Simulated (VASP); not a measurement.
# CsN (P6_3mc) in VASP: further runs, part 2 of 2

VASP 6.6.1.

**3. Single point, PBEsol**

INCAR

```
PREC     = Accurate       # precision mode
ENCUT    = 600            # plane-wave cutoff, eV
EDIFF    = 1E-6           # SCF threshold, eV
ISMEAR   = -1             # smearing method
SIGMA    = 0.02           # smearing width, eV
LREAL    = False          # projectors in reciprocal space
LASPH    = True           # aspherical terms in the spheres
NELM     = 120            # most SCF steps
ALGO     = Normal         # electronic algorithm
ISIF     = 2              # what is computed and relaxed
LWAVE    = False          # write WAVECAR
LCHARG   = False          # write CHGCAR
GGA      = PS             # functional
NBANDS   = 22             # bands
GGA_COMPAT= False
```

KPOINTS

```
Automatic mesh
0
Gamma
  6 6 3
```

POSCAR

```
CsN
1.0
    4.3777303828      0.0000000000      0.0000000000
   -2.1888651914      3.7912257225      0.0000000000
    0.0000000000      0.0000000000      7.3150544230
Cs N
2 2
Direct
    0.3333333333      0.6666666667      0.0101341501
    0.6666666667      0.3333333333      0.5101341501
    0.3333333333      0.6666666667      0.3648658499
    0.6666666667      0.3333333333      0.8648658499
```

Potentials or basis: VASP PAW PBE potentials, release 64 (Cs_sv, N).

Started as:

```bash
$ cat potpaw_PBE.64/Cs_sv/POTCAR potpaw_PBE.64/N/POTCAR > POTCAR
$ mpirun -np 1 vasp_std > vasp.out
```

OUTCAR:

```text
PREC = Accurate
   ENCUT = 600
   EDIFF = 1E-6
   ISMEAR = -1
   LREAL = False
   LASPH = True
   NELM = 120
   ISIF = 2
   GGA = PS

 ion  position               nearest neighbor table
   1  0.333  0.667  0.010-
   2  0.667  0.333  0.510-
   3  0.333  0.667  0.365-
   4  0.667  0.333  0.865-

  LATTYP: Found a hexagonal cell.
 ALAT       =     4.3777303828
 C/A-ratio  =     1.6709696083

  Lattice vectors:

 A1 = (   4.3777303828,   0.0000000000,   0.0000000000)
 A2 = (  -2.1888651914,   3.7912257225,   0.0000000000)
 A3 = (   0.0000000000,   0.0000000000,   7.3150544230)

Analysis of symmetry for initial positions (statically):
=====================================================================
 Subroutine PRICEL returns:
 Original cell was already a primitive cell.

 Routine SETGRP: Setting up the symmetry group for a
 hexagonal supercell.

 Subroutine GETGRP returns: Found 12 space group operations
 (whereof  6 operations were pure point group operations)
 out of a pool of 24 trial point group operations.

The static configuration has the point symmetry C_3v.
 The point group associated with its full space group is C_6v.

Analysis of symmetry for dynamics (positions and initial velocities):
=====================================================================
 Subroutine PRICEL returns:
 Original cell was already a primitive cell.

 Routine SETGRP: Setting up the symmetry group for a
 hexagonal supercell.

 Subroutine GETGRP returns: Found 12 space group operations
 (whereof  6 operations were pure point group operations)
 out of a pool of 24 trial point group operations.

The dynamic configuration has the point symmetry C_3v.
[... 105 lines left out ...]
   NUPDOWN=      -1.0000    fix difference up-down
   EMIN   =  10.00;   EMAX   =-10.00  energy-range for DOS
   EFERMI =   0.00;   METHOD = LEGACY
   ISMEAR =    -1;   SIGMA  =   0.02  broadening in eV -4-tet -1-fermi 0-gaus
   EFERMI_NEDOS =   21; number of points for ismear=-14 and -15
   IALGO  =     38    algorithm
   IMIX   =      4    mixing-type and parameters
     AMIX     =   0.40;   BMIX     =  1.00
     AMIX_MAG =   1.60;   BMIX_MAG =  1.00
  volume/ion in A,a.u.               =      30.35       204.82
  Fermi-wavevector in a.u.,A,eV,Ry     =   1.003950  1.897190 13.713526  1.007916
  Thomas-Fermi vector in A             =   2.136535
   LORBIT       =      0    0 simple, 1 ext, 2 COOP (PROOUT), +10 PAW based schemes
   GGA     = PS    functional components
   LHFCALC =     F    Hartree Fock is set to
   AEXX    =    0.0000 exact exchange contribution
   IVDW    =     0    specifies the selected vdW correction
   LEPSILON=     F    determine dielectric tensor
   LRPA    =     F    only Hartree local field effects (RPA)
 non-spin polarized calculation
  energy-cutoff  :      600.00
  volume of cell :      121.41
 maximum number of plane-waves:      4072
 NGX is ok and might be reduce to    36

 number of electron      27.9999999 magnetization

 Free energy of the ion-electron system (eV)
  ---------------------------------------------------
  ext. energy  EPLUGINS =         0.00000000
  ---------------------------------------------------
  free energy    TOTEN  =       -11.56432631 eV

  energy without entropy =      -11.55053232  energy(sigma->0) =      -11.55742932

 E-fermi :   0.2319     XC(G=0):  -8.1893

 val. band max:        0.2260233730   @ k =   0.1667  -0.0000   0.3333
 cond. band min:       0.2493381898   @ k =   0.3333   0.1667   0.3333
 fundamental gap:      0.0233148168
 Fermi energy:         0.2318750623

 k-point     1 :       0.0000    0.0000    0.0000
  band No.  band energies     occupation
      1     -20.2150      2.00000
      2     -20.0319      2.00000
      3     -12.0057      2.00000
      4     -11.1007      2.00000
      5      -6.7841      2.00000
      6      -6.7841      2.00000
[... 339 lines left out ...]
     21       7.3646      0.00000
     22       8.3550      0.00000

------------------------ aborting loop because EDIFF is reached ----------------------------------------

  FORCE on cell =-STRESS in cart. coord.  units (eV):
  Direction    XX          YY          ZZ          XY          YZ          ZX
  --------------------------------------------------------------------------------------
  -------------------------------------------------------------------------------------
  Total        0.1555635      0.1555635      0.3597798      0.0000000      0.0000000      0.0000000
  in kB        2.0529198      2.0529198      4.7478954      0.0000000      0.0000000      0.0000000
  external PRESSURE =       2.9512450 kB  Pullay stress =       0.0000000 kB

 VOLUME and BASIS-vectors are now :
 -----------------------------------------------------------------------------
  energy-cutoff  :      600.00
  volume of cell :      121.41
      direct lattice vectors                 reciprocal lattice vectors
     4.377730383  0.000000000  0.000000000     0.228428869  0.131883469  0.000000000
    -2.188865191  3.791225723  0.000000000     0.000000000  0.263766938  0.000000000
     0.000000000  0.000000000  7.315054423     0.000000000  0.000000000  0.136704383

 POSITION                                       TOTAL-FORCE (eV/Angst)
 -----------------------------------------------------------------------------------
     -0.00000      2.52748      0.07413        -0.000000      0.000000     -0.026568
      2.18887      1.26374      3.73166         0.000000     -0.000000     -0.026568
     -0.00000      2.52748      2.66901         0.000000     -0.000000      0.026568
      2.18887      1.26374      6.32654        -0.000000      0.000000      0.026568
 -----------------------------------------------------------------------------------
    total drift:                               -0.000000      0.000000     -0.000391

  FREE ENERGIE OF THE ION-ELECTRON SYSTEM (eV)
  ---------------------------------------------------
  free  energy   TOTEN  =       -11.5643263106 eV

  energy  without entropy=      -11.5505323245  energy(sigma->0) =      -11.55742932
```

stdout:

```text
POSCAR found type information on POSCAR CsN
 POSCAR found :  2 types and       4 ions
 scaLAPACK will be used
 -----------------------------------------------------------------------------
|                                                                             |
|                                                                             |
|     You enforced a specific xc type in the INCAR file but a different       |
|     I HOPE YOU KNOW WHAT YOU ARE DOING!                                     |
|                                                                             |
 -----------------------------------------------------------------------------

 LDA part: xc-table for (Slater+PW92), standard interpolation
 POSCAR, INCAR and KPOINTS ok, starting setup
 FFT: planning ... GRIDC
 FFT: planning ... GRID_SOFT
 FFT: planning ... GRID
 WAVECAR not read
 entering main loop
```

Wall time 36 s (1 thread of Intel Xeon 8481C, shared host); peak memory 0.26 GiB.

What came out:

```yaml
Free_energy: -11.5643 eV
Pressure: 0.3 GPa
Largest_force: 0.027 eV/Å
Band_gap_on_the_k_mesh: zero (bands 14 and 15 overlap by 0.68 eV)
```

Forces on the atoms (eV/Å):
```
Cs   0.000  0.000 -0.027
Cs   0.000  0.000 -0.027
N    0.000  0.000  0.027
N    0.000  0.000  0.027
```

Levels at points of the mesh, in eV from the Fermi level:
| k point | band 12 | band 13 | band 14 | band 15 | band 16 | band 17 |
| --- | --- | --- | --- | --- | --- | --- |
| (0.00, 0.00, 0.00) | -0.75 | -0.68 | -0.20 | -0.20 | 0.13 | 3.36 |
| (0.50, 0.00, 0.00) | -0.57 | -0.47 | -0.16 | 0.43 | 0.74 | 4.75 |

Caveat: the PAW data sets were made with another functional, which shifts forces and pressure a little; spin-orbit coupling is left out, which moves the levels of the heavy elements.

The gap in the log of VASP goes by the Fermi energy; the results here count the filled bands.